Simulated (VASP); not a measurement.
## O: single point with r2SCAN

The system is O.

```
O
1.0
     0.00000    2.16501    2.16501
     2.16501    0.00000    2.16501
     2.16501    2.16501    0.00000
O
2
Direct
  0.00000 0.00000 0.00000
  0.25000 0.25000 0.25000
```

```json
{
 "Program": "VASP 6.6.1",
 "Task": "single point",
 "Functional": "r2SCAN",
 "Potentials or basis": "VASP PAW PBE potentials, release 64 (O)",
 "Cutoff": "520 eV",
 "k mesh": "13 × 13 × 13",
 "Occupations": "fermi-dirac, width 0.1 eV",
 "Spin": "no spin polarisation",
 "Dipole correction": "no",
 "Further INCAR settings": "ALGO = Normal; EDIFF = 1e-07; NBANDS = 13"
}
```

```
Pressure               : 1.9 GPa
Band gap on the k mesh : zero (bands 6 and 7 overlap by 1.19 eV)
```

Levels at points of the mesh, in eV from the Fermi level:
```csv
k point,band 4,band 5,band 6,band 7,band 8,band 9
"(0.00, 0.00, 0.00)",-4.19,-4.19,-0.74,-0.74,-0.74,10.28
```

Wall time 47 s on 1 thread of Intel(R) Xeon(R) Platinum 8259CL CPU @ 2.50GHz (Skylake/Cascade Lake) (shared host), peak memory 0.14 GiB.

Caveat: the PAW data sets were made with another functional, which shifts forces and pressure a little.
